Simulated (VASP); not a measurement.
# Ti7SiO15 (a cell with a defect) (vacancy hop of O beside Si) in VASP: further runs, part 2 of 2

VASP 6.6.1. The steps go on from the part before.

### Step 3. Single point, PBE

INCAR

```
ALGO = Normal
EDIFF = 1E-6
ENCUT = 520
GGA = PE
GGA_COMPAT = False
ISIF = 2
ISMEAR = -1
LASPH = True
LCHARG = False
LREAL = False
LWAVE = False
NBANDS = 106
NELECT = 176.0
NELM = 120
PREC = Accurate
SIGMA = 0.01
```

KPOINTS

```
k-points
0
Gamma
  1 1 1
```

POSCAR

```
Ti7SiO15
1.0
    4.6435389800      4.6435389800      0.0000000000
   -4.6435389800      4.6435389800      0.0000000000
    0.0000000000      0.0000000000      5.9273749100
Ti Si O
7 1 15
Direct
   -0.0006222092      0.4937762901     -0.0383504705
    0.4994097051     -0.0544480358     -0.0151267795
   -0.0000390438     -0.0018289936      0.2145198046
   -0.0003620169      0.4977519522      0.4575436693
    0.5001878818      0.0359690688      0.4678279161
   -0.0004868785      0.0000295238      0.7176517279
    0.4994091118      0.5332633050      0.7241534963
    0.4996346099      0.5319400134      0.2860385536
    0.2287229437      0.4905430556      0.2690751487
    0.6966572520      0.0154575415      0.2623003049
   -0.0003566723      0.2022088506      0.0138143019
   -0.0004550465      0.7879177158      0.0280449800
    0.4995499482      0.6560767845      0.0325685328
    0.3030124280      0.0155639161      0.2626020420
    0.7704925768      0.4905111177      0.2689464980
    0.2101502011      0.4995975040      0.7684564072
    0.6973476380     -0.0063600769      0.7833889316
   -0.0004008278      0.2068068222      0.5220824453
    0.4995738178      0.7139575358      0.4932120929
   -0.0004714246      0.7922313616      0.5169132987
    0.4995937030      0.3282766469      0.5045556509
    0.3013881911     -0.0068376830      0.7838331225
    0.7887607631      0.4995788874      0.7684472746
```

Potentials or basis: VASP PAW PBE potentials, release 64 (Ti_sv, Si, O).

Started as:

```bash
> cat potpaw_PBE.64/Ti_sv/POTCAR potpaw_PBE.64/Si/POTCAR potpaw_PBE.64/O/POTCAR > POTCAR
> mpirun -np 1 vasp_gam > vasp.out
```

OUTCAR:

```text
EDIFF = 1E-6
   ENCUT = 520
   GGA = PE
   ISIF = 2
   ISMEAR = -1
   LASPH = True
   LREAL = False
   NELECT = 176.0
   NELM = 120
   PREC = Accurate

 ion  position               nearest neighbor table
   1  0.999  0.494  0.962-  23 1.80  16 1.80  11 1.94  12 1.97  15 2.36   9 2.36
   2  0.499  0.946  0.985-  22 1.79  17 1.79  13 1.92  14 2.14  10 2.14
   3  1.000  0.998  0.215-  12 1.77  11 1.79  14 2.01  10 2.02  20 2.25  18 2.28
   4  1.000  0.498  0.458-   9 1.87  15 1.88  18 1.95  20 1.97  16 2.30  23 2.31
   5  0.500  0.036  0.468-  10 1.78  14 1.78  21 1.93  19 2.12  17 2.29  22 2.30
   6  1.000  0.000  0.718-  18 1.79  20 1.81  22 2.02  17 2.02  11 2.20  12 2.31
   7  0.499  0.533  0.724-  19 1.81  21 1.87  16 1.93  23 1.93  13 2.00   8 2.60
   8  0.500  0.532  0.286-  13 1.71  19 1.71  15 1.80   9 1.80  21 1.86   7 2.60
   9  0.229  0.491  0.269-   8 1.80   4 1.87   1 2.36
  10  0.697  0.015  0.262-   5 1.78   3 2.02   2 2.14
  11  1.000  0.202  0.014-   3 1.79   1 1.94   6 2.20
  12  1.000  0.788  0.028-   3 1.77   1 1.97   6 2.31
  13  0.500  0.656  0.033-   8 1.71   2 1.92   7 2.00
  14  0.303  0.016  0.263-   5 1.78   3 2.01   2 2.14
  15  0.770  0.491  0.269-   8 1.80   4 1.88   1 2.36
  16  0.210  0.500  0.768-   1 1.80   7 1.93   4 2.30
  17  0.697  0.994  0.783-   2 1.79   6 2.02   5 2.29
  18  1.000  0.207  0.522-   6 1.79   4 1.95   3 2.28
  19  0.500  0.714  0.493-   8 1.71   7 1.81   5 2.12
  20  1.000  0.792  0.517-   6 1.81   4 1.97   3 2.25
  21  0.500  0.328  0.505-   8 1.86   7 1.87   5 1.93
  22  0.301  0.993  0.784-   2 1.79   6 2.02   5 2.30
  23  0.789  0.500  0.768-   1 1.80   7 1.93   4 2.31

  LATTYP: Found a simple tetragonal cell.
 ALAT       =     6.5669558029
 C/A-ratio  =     0.9026061828

  Lattice vectors:

 A1 = (   4.6435389800,   4.6435389800,   0.0000000000)
 A2 = (  -4.6435389800,   4.6435389800,   0.0000000000)
 A3 = (   0.0000000000,   0.0000000000,   5.9273749100)

Analysis of symmetry for initial positions (statically):
=====================================================================
 Subroutine PRICEL returns:
 Original cell was already a primitive cell.

 Routine SETGRP: Setting up the symmetry group for a
 simple tetragonal supercell.

 Subroutine GETGRP returns: Found  1 space group operations
 (whereof  1 operations were pure point group operations)
 out of a pool of 16 trial point group operations.

The static configuration has the point symmetry C_1 .

Analysis of symmetry for dynamics (positions and initial velocities):
=====================================================================
 Subroutine PRICEL returns:
 Original cell was already a primitive cell.

 Routine SETGRP: Setting up the symmetry group for a
 simple tetragonal supercell.

 Subroutine GETGRP returns: Found  1 space group operations
 (whereof  1 operations were pure point group operations)
 out of a pool of 16 trial point group operations.

The dynamic configuration has the point symmetry C_1 .

 Subroutine INISYM returns: Found  1 space group operations
 (whereof  1 operations are pure point group operations),
 and found     1 'primitive' translations

----------------------------------------------------------------------------------------
[... 78 lines left out ...]

  Length of vectors
     0.152277559  0.152277559  0.168708748

  Shift w.r.t. Gamma in fractional coordinates (k-lattice)
     0.000000000  0.000000000  0.000000000

 Subroutine IBZKPT returns following result:
 ===========================================

 Found      1 irreducible k-points:

 Following reciprocal coordinates:
            Coordinates               Weight
  0.000000  0.000000  0.000000      1.000000
   k-points           NKPTS =      1   k-points in BZ     NKDIM =      1   number of bands    NBANDS=    106
   number of dos      NEDOS =    301   number of ions     NIONS =     23
   total plane-waves  NPLWV = 120000
   dimension x,y,z NGX =    50 NGY =   50 NGZ =   48
   dimension x,y,z NGXF=   100 NGYF=  100 NGZF=   96
   ions per type =               7   1  15
   NGX,Y,Z   is equivalent  to a cutoff of  12.66, 12.66, 13.46 a.u.
   NGXF,Y,Z  is equivalent  to a cutoff of  25.32, 25.32, 26.93 a.u.
 SYSTEM =  unknown system
   PREC   = accura    normal or accurate (medium, high low for compatibility)
   ISTART =      0    job   : 0-new  1-cont  2-samecut
   ICHARG =      2    charge: 1-file 2-atom 10-const
   ISPIN  =      1    spin polarized calculation?
   LNONCOLLINEAR =      F non collinear calculations
   LSORBIT =      F    spin-orbit coupling
   LASPH  =      T    aspherical Exc in radial PAW
   ENCUT  =  520.0 eV  38.22 Ry    6.18 a.u.  12.21 12.21 11.02*2*pi/ulx,y,z
   NELM   =    120;   NELMIN=  2; NELMDL= -5     # of ELM steps
   EDIFF  = 0.1E-05   stopping-criterion for ELM
   LREAL  =      F    real-space projection
   EDIFFG = 0.1E-04   stopping-criterion for IOM
   NSW    =      0    number of steps for IOM
   IBRION =     -1    ionic relax: 0-MD 1-quasi-New 2-CG
   NFREE  =      0    steps in history (QN), initial steepest desc. (CG)
   ISIF   =      2    stress and relaxation
   ISYM   =      2    0-nonsym 1-usesym 2-fastsym
   POTIM  = 0.5000    time-step for ionic-motion
   TEBEG  =    0.0;   TEEND  =   0.0 temperature during run
   PSTRESS=    0.0 pullay stress
   NELECT =     176.0000    total number of electrons
   NUPDOWN=      -1.0000    fix difference up-down
   EMIN   =  10.00;   EMAX   =-10.00  energy-range for DOS
   EFERMI =   0.00;   METHOD = LEGACY
   ISMEAR =    -1;   SIGMA  =   0.01  broadening in eV -4-tet -1-fermi 0-gaus
   EFERMI_NEDOS =   21; number of points for ismear=-14 and -15
   IALGO  =     38    algorithm
   IMIX   =      4    mixing-type and parameters
     AMIX     =   0.40;   BMIX     =  1.00
     AMIX_MAG =   1.60;   BMIX_MAG =  1.00
  volume/ion in A,a.u.               =      11.11        75.00
  Fermi-wavevector in a.u.,A,eV,Ry     =   1.445602  2.731792 28.432996  2.089766
  Thomas-Fermi vector in A             =   2.563766
   LORBIT       =      0    0 simple, 1 ext, 2 COOP (PROOUT), +10 PAW based schemes
   GGA     = PE    functional components
[... 5 lines left out ...]
 non-spin polarized calculation
  energy-cutoff  :      520.00
  volume of cell :      255.62
 maximum number of plane-waves:      3432
 NGX is ok and might be reduce to    50
   NGX = 25   NGY = 25   NGZ = 23

 number of electron     175.9999983 magnetization

 Free energy of the ion-electron system (eV)
  ---------------------------------------------------
  ext. energy  EPLUGINS =         0.00000000
  ---------------------------------------------------
  free energy    TOTEN  =      -212.58333584 eV

  energy without entropy =     -212.58333584  energy(sigma->0) =     -212.58333584

 E-fermi :   4.4394     XC(G=0): -10.8010

 val. band max:        4.1338336938   @ k =   0.0000   0.0000   0.0000
 cond. band min:       6.3701952211   @ k =   0.0000   0.0000   0.0000
 fundamental gap:      2.2363615273
 Fermi energy:         4.4393792160

 k-point     1 :       0.0000    0.0000    0.0000
  band No.  band energies     occupation
      1     -52.6684      2.00000
      2     -52.5256      2.00000
      3     -52.4423      2.00000
      4     -52.4040      2.00000
      5     -52.1005      2.00000
      6     -52.0512      2.00000
[... 92 lines left out ...]
     99       7.5975      0.00000
    100       7.7267      0.00000
 [bands above 100 left out]

------------------------ aborting loop because EDIFF is reached ----------------------------------------

  FORCE on cell =-STRESS in cart. coord.  units (eV):
  Direction    XX          YY          ZZ          XY          YZ          ZX
  --------------------------------------------------------------------------------------
  -------------------------------------------------------------------------------------
  Total      -23.3388031    -23.3255083     -8.1609475     -8.5335831      1.3532936     -1.3707094
  in kB     -146.2845898   -146.2012599    -51.1517602    -53.4873918      8.4822689     -8.5914285
  external PRESSURE =    -114.5458700 kB  Pullay stress =       0.0000000 kB

 VOLUME and BASIS-vectors are now :
 -----------------------------------------------------------------------------
  energy-cutoff  :      520.00
  volume of cell :      255.62
      direct lattice vectors                 reciprocal lattice vectors
     4.643538980  4.643538980  0.000000000     0.107676495  0.107676495  0.000000000
    -4.643538980  4.643538980  0.000000000    -0.107676495  0.107676495  0.000000000
     0.000000000  0.000000000  5.927374910     0.000000000  0.000000000  0.168708748

 POSITION                                       TOTAL-FORCE (eV/Angst)
 -----------------------------------------------------------------------------------
      2.34778      6.93352      5.70006         0.002054     -0.001701      0.127052
     -2.07168      6.70974      5.83771        -0.013531      0.015702      0.116017
      0.00831      9.27840      1.27154        -0.013639      0.011712      0.138551
      2.33053      6.95319      2.71203        -0.006860      0.007067      0.077659
      2.15562      2.48967      2.77299         0.020108     -0.023611      0.182473
      4.64114      4.64142      4.25379         0.012766     -0.011632      0.129368
[... 15 lines left out ...]
     -3.21228      6.01130      4.64607        -0.049361     -0.026257     -0.069982
      1.34283      5.98246      4.55488        -0.024961     -0.029314     -0.066355
 -----------------------------------------------------------------------------------
    total drift:                               -0.000646     -0.000887     -0.000521

  FREE ENERGIE OF THE ION-ELECTRON SYSTEM (eV)
  ---------------------------------------------------
  free  energy   TOTEN  =      -212.5833358400 eV

  energy  without entropy=     -212.5833358400  energy(sigma->0) =     -212.58333584
```

It took 35 s on 1 thread of AMD EPYC 9R45 (Zen 5), shared host; peak memory 0.28 GiB.

Results:

```yaml
Free_energy: -212.5833 eV
Largest_force: 0.185 eV/Å
```

Forces on the atoms (eV/Å):
```
Ti   0.002 -0.002  0.127
Ti  -0.014  0.016  0.116
Ti  -0.014  0.012  0.139
Ti  -0.007  0.007  0.078
Ti   0.020 -0.024  0.182
Ti   0.013 -0.012  0.129
Ti   0.018 -0.018  0.114
Si   0.020 -0.020 -0.024
O    0.043  0.031 -0.050
O    0.054  0.049 -0.071
O   -0.027  0.027 -0.056
O    0.043 -0.043 -0.069
O    0.019 -0.019  0.005
O   -0.048 -0.054 -0.070
O   -0.032 -0.042 -0.050
O    0.028  0.025 -0.066
O    0.027  0.049 -0.068
O   -0.037  0.037 -0.068
O   -0.078  0.079 -0.059
O    0.030 -0.030 -0.059
O    0.014 -0.014 -0.042
O   -0.049 -0.026 -0.070
O   -0.025 -0.029 -0.066
```

Caveat: the k points lie up to 1.06 Å⁻¹ apart; the cell carries a net charge on a neutralising background, which shifts energy and pressure; the cell is charged against a uniform background, so pressure and absolute levels hang on convention.
